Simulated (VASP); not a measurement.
A run of VASP 6.6.1:

INCAR

```
ALGO = Normal
EDIFF = 1E-6
ENCUT = 520
GGA = PE
ISIF = 2
ISMEAR = 0
ISPIN = 2
LASPH = T
LCHARG = T
LELF = T
LMAXMIX = 4
LORBIT = 11
LREAL = F
LVHAR = T
LWAVE = F
MAGMOM = 0 0 0 0 0 1
NBANDS = 34
NELM = 150
PREC = Accurate
SIGMA = 0.1
```

File KPOINTS:

```
k-points
0
Gamma
  6 6 6
```

The input POSCAR:

```
Sr2Li3Mo
1.0
    2.9678841205      1.7135086959      5.0015730337
   -2.9678841205      1.7135086959      5.0015730337
    0.0000000000     -3.4270173918      5.0015730337
Li Sr Mo
3 2 1
Direct
    0.0000000000      0.0000000000      0.5000000000
    0.5000000000      0.0000000000      0.0000000000
    0.0000000000      0.5000000000      0.0000000000
    0.6305921932      0.6305921932      0.6305921932
    0.3694078068      0.3694078068      0.3694078068
    0.0000000000      0.0000000000      0.0000000000
```

Potentials or basis: VASP PAW PBE potentials, release 64 (Li_sv, Sr_sv, Mo_sv).

Run with:

```sh
$ cat potpaw_PBE.64/Li_sv/POTCAR potpaw_PBE.64/Sr_sv/POTCAR potpaw_PBE.64/Mo_sv/POTCAR > POTCAR
$ mpirun -np 1 vasp_std > vasp.out
```

Hardware: 1 thread of AMD EPYC (Zen 3), on a shared host.

Task: How long does it take, and how much memory?

Result: It took 13 min on 1 thread of AMD EPYC (Zen 3) (shared host), peak memory 0.54 GiB. Counts: scf iterations 17, k points 32.
